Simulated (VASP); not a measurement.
# Cd (Pm-3m) in VASP: relaxation of cell and atoms with BLYP

Aim: the relaxation of cell and atoms of Cd with BLYP.

Program: VASP 6.6.1. These are calculated values, not measurements. Logs are shortened: lines on timing, memory, paths and dates and some standing lists are left out, and cuts for length are marked.

### Step 1. The cell of the first run

It takes space group Pm-3m (No. 221, cubic). Conventional cell: a = 2.857 Å, b = 2.857 Å, c = 2.857 Å, α = 90.00°, β = 90.00°, γ = 90.00°. Cd (site symmetry m-3m) has 6 Cd at 2.86 Å within 3.8 Å.

This isn't the form of Cd at room conditions, which is hcp.

### Step 2. Relaxation of cell and atoms, BLYP

File INCAR:

```
SYSTEM = Cd
PREC = Accurate
ENCUT = 500
EDIFF = 1E-7
ISMEAR = -1
SIGMA = 0.1
LREAL = .FALSE.
LASPH = .TRUE.
NELM = 120
ALGO = Normal
ISIF = 3
LWAVE = .FALSE.
LCHARG = .FALSE.
GGA = B5
ALDAX = 1.0
AGGAX = 1.0
AGGAC = 1.0
ALDAC = 0.0
IBRION = 2
NSW = 80
EDIFFG = -0.01
GGA_COMPAT = .FALSE.
NELMIN = 4
```

File KPOINTS:

```
Automatic mesh
0
G
  11 11 11
  0 0 0
```

File POSCAR:

```
Cd
1.0
    2.8566758760      0.0000000000      0.0000000000
    0.0000000000      2.8566758760      0.0000000000
    0.0000000000      0.0000000000      2.8566758760
Cd
1
Direct
    0.0000000000      0.0000000000      0.0000000000
```

Potentials or basis: VASP PAW PBE potentials, release 64 (Cd).

Started as:

```console
$ cat potpaw_PBE.64/Cd/POTCAR > POTCAR
$ mpirun -np 1 vasp_std > vasp.out
```

OUTCAR:

```text
SYSTEM = Cd
   PREC = Accurate
   ENCUT = 500
   EDIFF = 1E-7
   ISMEAR = -1
   LREAL = .FALSE.
   LASPH = .TRUE.
   NELM = 120
   ISIF = 3
   GGA = B5
   IBRION = 2
   NSW = 80
   EDIFFG = -0.01
   NELMIN = 4

 ion  position               nearest neighbor table
   1  0.000  0.000  0.000-

  LATTYP: Found a simple cubic cell.
 ALAT       =     2.8566758760

  Lattice vectors:

 A1 = (   2.8566758760,   0.0000000000,   0.0000000000)
 A2 = (   0.0000000000,   2.8566758760,   0.0000000000)
 A3 = (   0.0000000000,   0.0000000000,   2.8566758760)

Analysis of symmetry for initial positions (statically):
=====================================================================
 Subroutine PRICEL returns:
 Original cell was already a primitive cell.

 Routine SETGRP: Setting up the symmetry group for a
 simple cubic supercell.

 Subroutine GETGRP returns: Found 48 space group operations
 (whereof 48 operations were pure point group operations)
 out of a pool of 48 trial point group operations.

The static configuration has the point symmetry O_h .

Analysis of symmetry for dynamics (positions and initial velocities):
=====================================================================
 Subroutine PRICEL returns:
 Original cell was already a primitive cell.

 Routine SETGRP: Setting up the symmetry group for a
 simple cubic supercell.

 Subroutine GETGRP returns: Found 48 space group operations
 (whereof 48 operations were pure point group operations)
 out of a pool of 48 trial point group operations.

The dynamic configuration has the point symmetry O_h .

 Subroutine INISYM returns: Found 48 space group operations
 (whereof 48 operations are pure point group operations),
 and found     1 'primitive' translations

----------------------------------------------------------------------------------------

                                     Primitive cell

  volume of cell :      23.3122

  direct lattice vectors                    reciprocal lattice vectors
     2.856675876  0.000000000  0.000000000     0.350057215  0.000000000  0.000000000
     0.000000000  2.856675876  0.000000000     0.000000000  0.350057215  0.000000000
     0.000000000  0.000000000  2.856675876     0.000000000  0.000000000  0.350057215

  length of vectors
     2.856675876  2.856675876  2.856675876     0.350057215  0.350057215  0.350057215

  position of ions in fractional coordinates (direct lattice)
     0.000000000  0.000000000  0.000000000

  ion indices of the primitive-cell ions
   primitive index   ion index
                 1           1

----------------------------------------------------------------------------------------

 KPOINTS: Automatic mesh

Automatic generation of k-mesh.
 Grid dimensions read from file:
 generate k-points for:   11   11   11

 Generating k-lattice:

  Cartesian coordinates                     Fractional coordinates (reciprocal lattice)
     0.031823383  0.000000000  0.000000000     0.090909091  0.000000000  0.000000000
     0.000000000  0.031823383  0.000000000     0.000000000  0.090909091  0.000000000
     0.000000000  0.000000000  0.031823383     0.000000000  0.000000000  0.090909091

  Length of vectors
     0.031823383  0.031823383  0.031823383

  Shift w.r.t. Gamma in fractional coordinates (k-lattice)
     0.000000000  0.000000000  0.000000000

 Subroutine IBZKPT returns following result:
 ===========================================

 Found     56 irreducible k-points:

 Following reciprocal coordinates:
            Coordinates               Weight
  0.000000  0.000000  0.000000      1.000000
  0.090909  0.000000  0.000000      6.000000
  0.181818  0.000000  0.000000      6.000000
  0.272727  0.000000  0.000000      6.000000
  0.363636  0.000000  0.000000      6.000000
  0.454545  0.000000  0.000000      6.000000
[... 16 lines left out ...]
  0.181818  0.090909  0.090909     24.000000
  0.272727  0.090909  0.090909     24.000000
 [... further k-points ...]
   k-points           NKPTS =     56   k-points in BZ     NKDIM =     56   number of bands    NBANDS=     10
   number of dos      NEDOS =    301   number of ions     NIONS =      1
   total plane-waves  NPLWV =  13824
   dimension x,y,z NGX =    24 NGY =   24 NGZ =   24
   dimension x,y,z NGXF=    48 NGYF=   48 NGZF=   48
   ions per type =               1
   NGX,Y,Z   is equivalent  to a cutoff of  13.97, 13.97, 13.97 a.u.
   NGXF,Y,Z  is equivalent  to a cutoff of  27.93, 27.93, 27.93 a.u.
 SYSTEM =  Cd
   PREC   = accura    normal or accurate (medium, high low for compatibility)
   ISTART =      0    job   : 0-new  1-cont  2-samecut
   ICHARG =      2    charge: 1-file 2-atom 10-const
   ISPIN  =      1    spin polarized calculation?
   LNONCOLLINEAR =      F non collinear calculations
   LSORBIT =      F    spin-orbit coupling
   LASPH  =      T    aspherical Exc in radial PAW
   ENCUT  =  500.0 eV  36.75 Ry    6.06 a.u.   5.21  5.21  5.21*2*pi/ulx,y,z
   NELM   =    120;   NELMIN=  4; NELMDL= -5     # of ELM steps
   EDIFF  = 0.1E-06   stopping-criterion for ELM
   LREAL  =      F    real-space projection
   EDIFFG = -.1E-01   stopping-criterion for IOM
   NSW    =     80    number of steps for IOM
   IBRION =      2    ionic relax: 0-MD 1-quasi-New 2-CG
   NFREE  =      1    steps in history (QN), initial steepest desc. (CG)
   ISIF   =      3    stress and relaxation
   ISYM   =      2    0-nonsym 1-usesym 2-fastsym
   POTIM  = 0.5000    time-step for ionic-motion
   TEBEG  =    0.0;   TEEND  =   0.0 temperature during run
   PSTRESS=    0.0 pullay stress
   NELECT =      12.0000    total number of electrons
   NUPDOWN=      -1.0000    fix difference up-down
   EMIN   =  10.00;   EMAX   =-10.00  energy-range for DOS
   EFERMI =   0.00;   METHOD = LEGACY
   ISMEAR =    -1;   SIGMA  =   0.10  broadening in eV -4-tet -1-fermi 0-gaus
   EFERMI_NEDOS =   21; number of points for ismear=-14 and -15
   IALGO  =     38    algorithm
   IMIX   =      4    mixing-type and parameters
     AMIX     =   0.40;   BMIX     =  1.00
     AMIX_MAG =   1.60;   BMIX_MAG =  1.00
  volume/ion in A,a.u.               =      23.31       157.32
  Fermi-wavevector in a.u.,A,eV,Ry     =   1.312021  2.479361 23.421074  1.721400
  Thomas-Fermi vector in A             =   2.442443
   LORBIT       =      0    0 simple, 1 ext, 2 COOP (PROOUT), +10 PAW based schemes
   GGA     = B5    functional components
   LHFCALC =     F    Hartree Fock is set to
   AEXX    =    0.0000 exact exchange contribution
   IVDW    =     0    specifies the selected vdW correction
   LEPSILON=     F    determine dielectric tensor
   LRPA    =     F    only Hartree local field effects (RPA)
 conjugate gradient relaxation of ions
 non-spin polarized calculation
  energy-cutoff  :      500.00
  volume of cell :       23.31
 maximum number of plane-waves:       619
 NGX is ok and might be reduce to    24

--------------------------------------- Ionic step        1  -------------------------------------------

 number of electron      12.0000001 magnetization

 Free energy of the ion-electron system (eV)
  ---------------------------------------------------
  ext. energy  EPLUGINS =         0.00000000
  ---------------------------------------------------
  free energy    TOTEN  =         0.02811685 eV

  energy without entropy =        0.04221633  energy(sigma->0) =        0.03516659

------------------------ aborting loop because EDIFF is reached ----------------------------------------

  FORCE on cell =-STRESS in cart. coord.  units (eV):
  Direction    XX          YY          ZZ          XY          YZ          ZX
  --------------------------------------------------------------------------------------
  -------------------------------------------------------------------------------------
  Total        1.6248589      1.6248589      1.6248589      0.0000000      0.0000000     -0.0000000
  in kB      111.6717557    111.6717557    111.6717557      0.0000000      0.0000000     -0.0000000
  external PRESSURE =     111.6717557 kB  Pullay stress =       0.0000000 kB

 VOLUME and BASIS-vectors are now :
 -----------------------------------------------------------------------------
  energy-cutoff  :      500.00
  volume of cell :       23.31
      direct lattice vectors                 reciprocal lattice vectors
     2.856675876  0.000000000  0.000000000     0.350057215  0.000000000  0.000000000
     0.000000000  2.856675876  0.000000000     0.000000000  0.350057215  0.000000000
     0.000000000  0.000000000  2.856675876     0.000000000  0.000000000  0.350057215
[... 71 lines left out ...]
 POSITION                                       TOTAL-FORCE (eV/Angst)
 -----------------------------------------------------------------------------------
      0.00000      0.00000      0.00000         0.000000      0.000000      0.000000
 -----------------------------------------------------------------------------------
    total drift:                                0.000000      0.000000      0.000000

  FREE ENERGIE OF THE ION-ELECTRON SYSTEM (eV)
  ---------------------------------------------------
  free  energy   TOTEN  =        -0.1527223660 eV

  energy  without entropy=       -0.1382795343  energy(sigma->0) =       -0.14550095

--------------------------------------- Ionic step        4  -------------------------------------------

 number of electron      12.0000005 magnetization

 Free energy of the ion-electron system (eV)
  ---------------------------------------------------
  ext. energy  EPLUGINS =         0.00000000
  ---------------------------------------------------
  free energy    TOTEN  =        -0.15318829 eV

  energy without entropy =       -0.13844419  energy(sigma->0) =       -0.14581624

 E-fermi :   1.2592     XC(G=0):  -8.7018

 val. band max:        1.1873984094   @ k =   0.4545   0.4545   0.0000
 cond. band min:       1.3114373266   @ k =   0.4545   0.4545   0.0909
 fundamental gap:      0.1240389172
 Fermi energy:         1.2591647578

 k-point     1 :       0.0000    0.0000    0.0000
  band No.  band energies     occupation
      1      -7.9319      2.00000
      2      -7.9319      2.00000
      3      -6.9182      2.00000
      4      -6.9182      2.00000
      5      -6.9182      2.00000
      6      -5.4961      2.00000
      7      10.1901      0.00000
      8      10.1901      0.00000
      9      10.1901      0.00000
     10      13.7194      0.00000

 k-point     2 :       0.0909    0.0000    0.0000
  band No.  band energies     occupation
      1      -7.9253      2.00000
      2      -7.8812      2.00000
      3      -6.9424      2.00000
      4      -6.9424      2.00000
      5      -6.9160      2.00000
      6      -5.3593      2.00000
      7       8.7109      0.00000
      8      10.3544      0.00000
      9      10.3544      0.00000
     10      13.7897      0.00000
[... 274 lines left out ...]
 k-point    24 :       0.2727    0.0909    0.0909
  band No.  band energies     occupation
      1      -7.8058      2.00000
      2      -7.5405      2.00000
      3      -7.1342      2.00000
      4      -7.1172      2.00000
      5      -6.9513      2.00000
      6      -3.9396      2.00000
      7       4.3438      0.00000
      8      10.0355      0.00000
      9      10.2530      0.00000
     10      15.9393      0.00000

 [... further k-points ...]

------------------------ aborting loop because EDIFF is reached ----------------------------------------

  FORCE on cell =-STRESS in cart. coord.  units (eV):
  Direction    XX          YY          ZZ          XY          YZ          ZX
  --------------------------------------------------------------------------------------
  -------------------------------------------------------------------------------------
  Total       -0.0036719     -0.0036719     -0.0036719      0.0000000     -0.0000000     -0.0000000
  in kB       -0.1942148     -0.1942148     -0.1942148      0.0000000     -0.0000000     -0.0000000
  external PRESSURE =      -0.1942148 kB  Pullay stress =       0.0000000 kB

 VOLUME and BASIS-vectors are now :
 -----------------------------------------------------------------------------
  energy-cutoff  :      500.00
  volume of cell :       30.29
      direct lattice vectors                 reciprocal lattice vectors
     3.117258354 -0.000000000 -0.000000000     0.320794713 -0.000000000 -0.000000000
     0.000000000  3.117258354 -0.000000000     0.000000000  0.320794713 -0.000000000
     0.000000000  0.000000000  3.117258354     0.000000000  0.000000000  0.320794713

 POSITION                                       TOTAL-FORCE (eV/Angst)
 -----------------------------------------------------------------------------------
      0.00000      0.00000      0.00000         0.000000      0.000000      0.000000
 -----------------------------------------------------------------------------------
    total drift:                                0.000000     -0.000000      0.000000

  FREE ENERGIE OF THE ION-ELECTRON SYSTEM (eV)
  ---------------------------------------------------
  free  energy   TOTEN  =        -0.1531882870 eV

  energy  without entropy=       -0.1384441946  energy(sigma->0) =       -0.14581624

 reached required accuracy - stopping structural energy minimisation
```

It took 46 s on 1 thread of Intel Xeon (Emerald Rapids), shared host; peak memory 0.14 GiB.

Results:

```yaml
Free_energy: -0.1532 eV
Relaxed_volume: 30.29 Å³/atom
Relaxed_cell: a = 3.117 Å, b = 3.117 Å, c = 3.117 Å, α = 90.00°, β = 90.00°, γ = 90.00°
Space_group_after_relaxing_to_0.1_Å: Pm-3m (No. 221)
Energy_gained_by_relaxing: 181.3 meV/atom
Ionic_steps: 4
Pressure_after_relaxing: 0.0 GPa
Band_gap_on_the_k_mesh: zero (bands 6 and 7 overlap by 3.98 eV)
```

Step by step:
```tsv
step	energy change (eV)	largest force (eV/Å)	pressure (GPa)	volume (Å³)
1	0.0000	0.0000	11.17	23.31
2	-0.1789	0.0000	0.76	29.24
3	-0.1808	0.0000	-0.31	30.75
4	-0.1813	0.0000	-0.02	30.29
```

Final structure:
```
Cd
1.0
     3.11726    0.00000    0.00000
     0.00000    3.11726    0.00000
     0.00000    0.00000    3.11726
Cd
1
Direct
  0.00000 0.00000 0.00000
```

Caveat: the volume moved by over 15 % at a fixed basis, so the end points are rough; the PAW data sets were made with another functional, which shifts forces and pressure a little.

The gap in the log of VASP goes by the Fermi energy; the results here count the filled bands.